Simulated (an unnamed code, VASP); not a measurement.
## One calculation of SiTeS, two programs

The input INCAR:

```
ALGO = Normal
EDIFF = 1E-6
EDIFFG = -0.04
ENCUT = 600
GGA = PE
IBRION = 2
ISIF = 3
ISMEAR = 0
LASPH = True
LCHARG = False
LREAL = False
LWAVE = False
NELM = 60
NSW = 90
PREC = Accurate
SIGMA = 0.1
```

The input KPOINTS:

```
k-points
0
Gamma
  4 4 4
```

The input POSCAR:

```
SiTeS
1.0
    4.1038265000      0.0000000000      0.0000000000
    0.0000000000      4.1038265000      0.0000000000
    0.0000000000      0.0000000000      4.8009364800
Si Te S
1 1 1
Direct
    0.0000000000      0.0000000000      0.0000000000
    0.0000000000      0.0000000000      0.5000000000
    0.5000000000      0.5000000000      0.0000000000
```

Input for the unnamed code:

```yaml
crystal:
  lattice:
    - [4.1038265, 0.0, 0.0]
    - [0.0, 4.1038265, 0.0]
    - [0.0, 0.0, 4.80093648]
  atoms:
    - { symbol: Si, position: [0.0, 0.0, 0.0] }
    - { symbol: Te, position: [0.0, 0.0, 0.5] }
    - { symbol: S, position: [0.5, 0.5, 0.0] }
basis:
  ecutwfc: 420
kpoints:
  mp_grid: { grid: [4, 4, 4] }
hamiltonian:
  xc: pbe
scf:
  occupations: { method: gaussian, width: 0.1 }
  lower_state_search: "off"
output:
  forces: true
  stress: true
  eigenvalues: true
relax:
  adjacent_minimum: "off"
  f_tol: 0.04
  max_steps: 70
  cell: { stress_tol: 0.4 }
```

Alike in both runs: task relaxation of cell and atoms; functional PBE; k mesh 4 × 4 × 4; occupations gaussian, width 0.1 eV; no spin polarisation.

```csv
,VASP,unnamed code
version,VASP 6.6.1,unnamed code
potentials or method,"VASP PAW PBE potentials, release 64 (Si, Te, S)","scalar-relativistic, plane waves, PAW"
plane-wave cutoff (eV),600,420
valence electrons in the cell,16,26
```

The unnamed code gave:

| Property | Result |
| --- | --- |
| gap on the k mesh at the Fermi level, each at its own relaxed structure (eV) | none |
| relaxed volume (Å³/atom) | 21.63 |
| relaxed length of the cell vector where the two differ most in proportion (Å) | 5.649 |

Task: Which values does VASP return?

Result: gap on the k mesh at the Fermi level, each at its own relaxed structure (eV): none; relaxed volume (Å³/atom): 21.62; relaxed length of the cell vector where the two differ most in proportion (Å): 5.664.

A gap of «none» marks a metal or a gap that the smearing closes. VASP's potentials hold 16 valence electrons a cell and the unnamed code's 26, so a difference there can come from the potentials and not from the codes.

The k mesh is coarse, so the values compare programs but aren't converged. Neither program's run includes spin-orbit coupling. Noted on VASP's run: the volume moved by over 15 %.

Cost of the runs:

- unnamed code: 34 s of wall time on 1 thread of an Intel Xeon at 2.5 GHz (Skylake/Cascade Lake), started by `dft run input.yaml --threads 1 --pin off --max-ram 2560MiB --backend cpu --events-out ev --progress --plain --runs-dir out`.

Each run was timed once on a host shared with other jobs, which can slow it. The unnamed code's time covers its whole relaxation, of 8 steps. The unnamed code was a development build.
